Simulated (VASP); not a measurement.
# Mg (P6_3/mmc) in VASP: single point with PBE+D3(BJ)

Aim: the single point of Mg with PBE+D3(BJ).

All numbers are computed with VASP 6.6.1; they aren't measurements. Logs are shortened: lines on timing, memory, paths and dates and some standing lists are left out, and cuts for length are marked.

**1. The cell of the first run**

The structure is hexagonal, space group P6_3/mmc (No. 194). The conventional cell has a = 3.196 Å, b = 3.196 Å, c = 20.699 Å, α = 90.00°, β = 90.00°, γ = 120.00°. Within 4.2 Å of Mg (site symmetry 3m) lie 12 Mg at 3.17 to 3.20 Å. Within 4.2 Å of Mg (site symmetry -6m2) lie 12 Mg at 3.17 to 3.20 Å. Within 4.2 Å of Mg (site symmetry -3m) lie 12 Mg at 3.18 to 3.20 Å.

**2. Single point, PBE+D3(BJ)**

INCAR

```
SYSTEM = Mg
PREC = Accurate ; ENCUT = 520
EDIFF = 1E-6 ; ISMEAR = 1
SIGMA = 0.1 ; LREAL = .FALSE.
LASPH = .TRUE. ; NELM = 120
ALGO = Normal ; ISIF = 2
LWAVE = .FALSE. ; LCHARG = .FALSE.
GGA = PE ; IVDW = 12
NBANDS = 18 ; GGA_COMPAT = .FALSE.
```

KPOINTS

```
regular mesh
0
G
  18 18 4
  0 0 0
```

POSCAR

```
Mg
1.0
    3.1960131491      0.0000000000      0.0000000000
   -1.5980065745      2.7678285779      0.0000000000
    0.0000000000      0.0000000000     20.6992982409
Mg
8
Direct
    0.0000000000      0.0000000000      0.0002969310
    0.3333333333      0.6666666667      0.1250000000
    0.0000000000      0.0000000000      0.2497030690
    0.3333333333      0.6666666667      0.3750000000
    0.6666666667      0.3333333333      0.5002969310
    0.3333333333      0.6666666667      0.6250000000
    0.6666666667      0.3333333333      0.7497030690
    0.3333333333      0.6666666667      0.8750000000
```

Potentials or basis: VASP PAW PBE potentials, release 64 (Mg).

Command:

```
> cat potpaw_PBE.64/Mg/POTCAR > POTCAR
> mpirun -np 1 vasp_std > vasp.out
```

OUTCAR:

```text
SYSTEM = Mg
   PREC = Accurate
   ENCUT = 520
   EDIFF = 1E-6
   ISMEAR = 1
   LREAL = .FALSE.
   LASPH = .TRUE.
   NELM = 120
   ISIF = 2
   GGA = PE
   IVDW = 12
 IVDW          = 12

 ion  position               nearest neighbor table
   1  0.000  0.000  0.000-   2 3.17   2 3.17   2 3.17   8 3.18   8 3.18   8 3.18
   2  0.333  0.667  0.125-   1 3.17   3 3.17   1 3.17   3 3.17   1 3.17   3 3.17
   3  0.000  0.000  0.250-   2 3.17   2 3.17   2 3.17   4 3.18   4 3.18   4 3.18
   4  0.333  0.667  0.375-   5 3.18   3 3.18   5 3.18   3 3.18   3 3.18   5 3.18
   5  0.667  0.333  0.500-   6 3.17   6 3.17   6 3.17   4 3.18   4 3.18   4 3.18
   6  0.333  0.667  0.625-   5 3.17   7 3.17   5 3.17   7 3.17   5 3.17   7 3.17
   7  0.667  0.333  0.750-   6 3.17   6 3.17   6 3.17   8 3.18   8 3.18   8 3.18
   8  0.333  0.667  0.875-   7 3.18   1 3.18   7 3.18   1 3.18   1 3.18   7 3.18

  LATTYP: Found a hexagonal cell.
 ALAT       =     3.1960131491
 C/A-ratio  =     6.4765998371

  Lattice vectors:

 A1 = (   3.1960131491,   0.0000000000,   0.0000000000)
 A2 = (  -1.5980065745,   2.7678285779,   0.0000000000)
 A3 = (   0.0000000000,   0.0000000000,  20.6992982409)

Analysis of symmetry for initial positions (statically):
=====================================================================
 Subroutine PRICEL returns:
 Original cell was already a primitive cell.

 Routine SETGRP: Setting up the symmetry group for a
 hexagonal supercell.

 Subroutine GETGRP returns: Found 24 space group operations
 (whereof  6 operations were pure point group operations)
 out of a pool of 24 trial point group operations.

The static configuration has the point symmetry C_3v.
 The point group associated with its full space group is D_6h.

Analysis of symmetry for dynamics (positions and initial velocities):
=====================================================================
 Subroutine PRICEL returns:
 Original cell was already a primitive cell.

 Routine SETGRP: Setting up the symmetry group for a
 hexagonal supercell.

 Subroutine GETGRP returns: Found 24 space group operations
 (whereof  6 operations were pure point group operations)
 out of a pool of 24 trial point group operations.

The dynamic configuration has the point symmetry C_3v.
 The point group associated with its full space group is D_6h.

 Subroutine INISYM returns: Found 24 space group operations
 (whereof  6 operations are pure point group operations),
 and found     1 'primitive' translations

----------------------------------------------------------------------------------------

                                     Primitive cell

  volume of cell :     183.1063

  direct lattice vectors                    reciprocal lattice vectors
     3.196013149  0.000000000  0.000000000     0.312889827  0.180647026  0.000000000
    -1.598006575  2.767828578  0.000000000     0.000000000  0.361294051  0.000000000
     0.000000000  0.000000000 20.699298241     0.000000000  0.000000000  0.048310817

  length of vectors
     3.196013149  3.196013149 20.699298241     0.361294051  0.361294051  0.048310817

  position of ions in fractional coordinates (direct lattice)
     0.000000000  0.000000000  0.000296931
     0.333333333  0.666666667  0.125000000
     0.000000000  0.000000000  0.249703069
     0.333333333  0.666666667  0.375000000
     0.666666667  0.333333333  0.500296931
     0.333333333  0.666666667  0.625000000
     0.666666667  0.333333333  0.749703069
     0.333333333  0.666666667  0.875000000

  ion indices of the primitive-cell ions
   primitive index   ion index
                 1           1
                 2           2
                 3           3
                 4           4
                 5           5
                 6           6
                 7           7
                 8           8

----------------------------------------------------------------------------------------

 KPOINTS: regular mesh

Automatic generation of k-mesh.
 Grid dimensions read from file:
 generate k-points for:   18   18    4

 Generating k-lattice:

  Cartesian coordinates                     Fractional coordinates (reciprocal lattice)
     0.017382768  0.010035946  0.000000000     0.055555556 -0.000000000  0.000000000
     0.000000000  0.020071892  0.000000000     0.000000000  0.055555556  0.000000000
     0.000000000  0.000000000  0.012077704     0.000000000  0.000000000  0.250000000

  Length of vectors
     0.020071892  0.020071892  0.012077704

  Shift w.r.t. Gamma in fractional coordinates (k-lattice)
     0.000000000  0.000000000  0.000000000

 Subroutine IBZKPT returns following result:
 ===========================================

 Found    111 irreducible k-points:

 Following reciprocal coordinates:
            Coordinates               Weight
  0.000000  0.000000  0.000000      1.000000
  0.055556  0.000000  0.000000      6.000000
  0.111111  0.000000  0.000000      6.000000
  0.166667  0.000000  0.000000      6.000000
  0.222222  0.000000  0.000000      6.000000
  0.277778  0.000000  0.000000      6.000000
[... 16 lines left out ...]
  0.333333  0.111111  0.000000     12.000000
  0.388889  0.111111  0.000000     12.000000
 [... further k-points ...]
   k-points           NKPTS =    111   k-points in BZ     NKDIM =    111   number of bands    NBANDS=     18
   number of dos      NEDOS =    301   number of ions     NIONS =      8
   total plane-waves  NPLWV =  92160
   dimension x,y,z NGX =    24 NGY =   24 NGZ =  160
   dimension x,y,z NGXF=    48 NGYF=   48 NGZF=  320
   ions per type =               8
   NGX,Y,Z   is equivalent  to a cutoff of  12.48, 12.48, 12.85 a.u.
   NGXF,Y,Z  is equivalent  to a cutoff of  24.97, 24.97, 25.70 a.u.
 SYSTEM =  Mg
   PREC   = accura    normal or accurate (medium, high low for compatibility)
   ISTART =      0    job   : 0-new  1-cont  2-samecut
   ICHARG =      2    charge: 1-file 2-atom 10-const
   ISPIN  =      1    spin polarized calculation?
   LNONCOLLINEAR =      F non collinear calculations
   LSORBIT =      F    spin-orbit coupling
   LASPH  =      T    aspherical Exc in radial PAW
   ENCUT  =  520.0 eV  38.22 Ry    6.18 a.u.   5.94  5.94 38.49*2*pi/ulx,y,z
   NELM   =    120;   NELMIN=  2; NELMDL= -5     # of ELM steps
   EDIFF  = 0.1E-05   stopping-criterion for ELM
   LREAL  =      F    real-space projection
[... 7 lines left out ...]
   TEBEG  =    0.0;   TEEND  =   0.0 temperature during run
   PSTRESS=    0.0 pullay stress
   NELECT =      16.0000    total number of electrons
   NUPDOWN=      -1.0000    fix difference up-down
   EMIN   =  10.00;   EMAX   =-10.00  energy-range for DOS
   EFERMI =   0.00;   METHOD = LEGACY
   ISMEAR =     1;   SIGMA  =   0.10  broadening in eV -4-tet -1-fermi 0-gaus
   EFERMI_NEDOS =   21; number of points for ismear=-14 and -15
   IALGO  =     38    algorithm
   IMIX   =      4    mixing-type and parameters
     AMIX     =   0.40;   BMIX     =  1.00
     AMIX_MAG =   1.60;   BMIX_MAG =  1.00
  volume/ion in A,a.u.               =      22.89       154.46
  Fermi-wavevector in a.u.,A,eV,Ry     =   0.726463  1.372817  7.180461  0.527749
  Thomas-Fermi vector in A             =   1.817443
   LORBIT       =      0    0 simple, 1 ext, 2 COOP (PROOUT), +10 PAW based schemes
   GGA     = PE    functional components
   LHFCALC =     F    Hartree Fock is set to
   AEXX    =    0.0000 exact exchange contribution
   IVDW    =    12    specifies the selected vdW correction
   LEPSILON=     F    determine dielectric tensor
   LRPA    =     F    only Hartree local field effects (RPA)
 non-spin polarized calculation
 Methfessel and Paxton  Order N= 1 SIGMA  =   0.10
  energy-cutoff  :      520.00
  volume of cell :      183.11
 maximum number of plane-waves:      4986
 NGX is ok and might be reduce to    24
   NGX = 11   NGY = 11   NGZ = 77

 number of electron      16.0000000 magnetization

 Free energy of the ion-electron system (eV)
  ---------------------------------------------------
  ext. energy  EPLUGINS =         0.00000000
  ---------------------------------------------------
  free energy    TOTEN  =       -12.02733126 eV

  energy without entropy =      -12.02485265  energy(sigma->0) =      -12.02650506

 E-fermi :   2.6275     XC(G=0):  -8.5004

 val. band max:        2.6207661965   @ k =   0.3889   0.1667   0.2500
 cond. band min:       2.6310570979   @ k =   0.2222   0.0556   0.0000
 fundamental gap:      0.0102909014
 Fermi energy:         2.6275493343

 k-point     1 :       0.0000    0.0000    0.0000
  band No.  band energies     occupation
      1      -4.2957      2.00000
      2      -3.9517      2.00000
      3      -3.9360      2.00000
      4      -2.8971      2.00000
      5      -2.8957      2.00000
      6      -1.1813      2.00000
[... 10 lines left out ...]
     17      13.6257      0.00000
     18      13.6523      0.00000

 k-point     2 :       0.0556    0.0000    0.0000
  band No.  band energies     occupation
      1      -4.2349      2.00000
      2      -3.8912      2.00000
      3      -3.8754      2.00000
      4      -2.8371      2.00000
      5      -2.8357      2.00000
      6      -1.1226      2.00000
[... 10 lines left out ...]
     17      12.4867      0.00000
     18      12.5272      0.00000

 k-point     3 :       0.1111    0.0000    0.0000
  band No.  band energies     occupation
      1      -4.0527      2.00000
      2      -3.7097      2.00000
      3      -3.6939      2.00000
      4      -2.6577      2.00000
      5      -2.6562      2.00000
      6      -0.9465      2.00000
[... 10 lines left out ...]
     17      11.4586      0.00000
     18      11.6663      0.00000

 k-point     4 :       0.1667    0.0000    0.0000
  band No.  band energies     occupation
      1      -3.7499      2.00000
      2      -3.4080      2.00000
      3      -3.3922      2.00000
      4      -2.3593      2.00000
      5      -2.3578      2.00000
      6      -0.6538      2.00000
[... 10 lines left out ...]
     17       9.9550      0.00000
     18      10.0903      0.00000

 k-point     5 :       0.2222    0.0000    0.0000
  band No.  band energies     occupation
      1      -3.3276      2.00000
      2      -2.9872      2.00000
      3      -2.9714      2.00000
      4      -1.9432      2.00000
      5      -1.9416      2.00000
      6      -0.2460      2.00000
[... 10 lines left out ...]
     17       8.7868      0.00000
     18       9.0023      0.00000

 k-point     6 :       0.2778    0.0000    0.0000
  band No.  band energies     occupation
      1      -2.7873      2.00000
      2      -2.4490      2.00000
      3      -2.4331      2.00000
      4      -1.4111      2.00000
      5      -1.4094      2.00000
      6       0.2746      2.00000
[... 307 lines left out ...]
 k-point    21 :       0.2222    0.1111    0.0000
  band No.  band energies     occupation
      1      -2.6079      2.00000
      2      -2.2703      2.00000
      3      -2.2543      2.00000
      4      -1.2345      2.00000
      5      -1.2328      2.00000
      6       0.4473      2.00000
[... 10 lines left out ...]
     17       7.8106      0.00000
     18       7.9445      0.00000

 k-point    22 :       0.2778    0.1111    0.0000
  band No.  band energies     occupation
      1      -1.9531      2.00000
      2      -1.6180      2.00000
      3      -1.6019      2.00000
      4      -0.5904      2.00000
      5      -0.5885      2.00000
      6       1.0736      2.00000
[... 10 lines left out ...]
     17       7.0224      0.00000
     18       7.0527      0.00000

 k-point    23 :       0.3333    0.1111    0.0000
  band No.  band energies     occupation
      1      -1.1852      2.00000
      2      -0.8536      2.00000
      3      -0.8371      2.00000
      4       0.1621      2.00000
      5       0.1645      2.00000
      6       1.7844      2.00000
[... 10 lines left out ...]
     17       6.7293      0.00000
     18       6.8580      0.00000

 k-point    24 :       0.3889    0.1111    0.0000
  band No.  band energies     occupation
      1      -0.3080      2.00000
      2       0.0185      2.00000
      3       0.0353      2.00000
      4       1.0072      2.00000
      5       1.0118      2.00000
      6       1.7387      2.00000
[... 10 lines left out ...]
     17       6.5787      0.00000
     18       6.7301      0.00000

 [... further k-points ...]

------------------------ aborting loop because EDIFF is reached ----------------------------------------

 Edisp (eV)   -2.27463

 E8    (eV) :    -0.9974

  FORCE on cell =-STRESS in cart. coord.  units (eV):
  Direction    XX          YY          ZZ          XY          YZ          ZX
  --------------------------------------------------------------------------------------
  -------------------------------------------------------------------------------------
  Total      -2.10200    -2.10200    -2.50656    -0.00000     0.00000    -0.00000
  in kB     -18.39243   -18.39243   -21.93233    -0.00000     0.00000    -0.00000
  external pressure =      -19.57 kB  Pullay stress =        0.00 kB

 VOLUME and BASIS-vectors are now :
 -----------------------------------------------------------------------------
  energy-cutoff  :      520.00
  volume of cell :      183.11
      direct lattice vectors                 reciprocal lattice vectors
     3.196013149  0.000000000  0.000000000     0.312889827  0.180647026  0.000000000
    -1.598006575  2.767828578  0.000000000     0.000000000  0.361294051  0.000000000
     0.000000000  0.000000000 20.699298241     0.000000000  0.000000000  0.048310817

 POSITION                                       TOTAL-FORCE (eV/Angst)
 -----------------------------------------------------------------------------------
      0.00000      0.00000      0.00615        -0.000000      0.000000     -0.000631
     -0.00000      1.84522      2.58741         0.000000     -0.000000      0.000000
      0.00000      0.00000      5.16868        -0.000000     -0.000000      0.000631
     -0.00000      1.84522      7.76224         0.000000      0.000000     -0.000000
      1.59801      0.92261     10.35580         0.000000      0.000000     -0.000631
     -0.00000      1.84522     12.93706        -0.000000      0.000000      0.000000
      1.59801      0.92261     15.51833         0.000000      0.000000      0.000631
     -0.00000      1.84522     18.11189        -0.000000      0.000000      0.000000
 -----------------------------------------------------------------------------------
    total drift:                               -0.000000      0.000000      0.000000

  FREE ENERGIE OF THE ION-ELECTRON SYSTEM (eV)
  ---------------------------------------------------
  free  energy   TOTEN  =       -14.3019572149 eV

  energy  without entropy=      -14.2994786063  energy(sigma->0) =      -14.30113101
```

It took 3.7 min on 1 thread of Intel Xeon 8481C, shared host; peak memory 0.47 GiB.

What came out:

```
Free energy                : -14.3020 eV
Pressure                   : -2.0 GPa
Band gap on the k mesh     : zero (bands 8 and 9 overlap by 2.20 eV)
Dispersion energy per atom : -0.284 eV
```

Stress tensor (GPa, compression positive):
```
-1.84  0.00  0.00
 0.00 -1.84  0.00
 0.00  0.00 -2.19
```

Levels at points of the mesh, in eV from the Fermi level:
```tsv
k point	band 4	band 5	band 6	band 7	band 8	band 9	band 10	band 11	band 12	band 13
(0.00, 0.00, 0.00)	-5.52	-5.52	-3.81	-3.80	-1.65	-1.20	1.56	1.57	5.10	5.11
(0.50, 0.00, 0.00)	-1.80	-1.80	-1.79	-1.06	-1.04	-0.49	-0.47	0.92	0.92	0.93
(0.00, 0.00, 0.50)	-6.13	-4.75	-4.75	-2.71	-2.71	0.01	0.01	3.27	3.27	7.06
(0.50, 0.00, 0.50)	-2.03	-1.48	-1.48	-1.34	-1.34	-0.09	-0.09	0.19	0.19	1.81
```
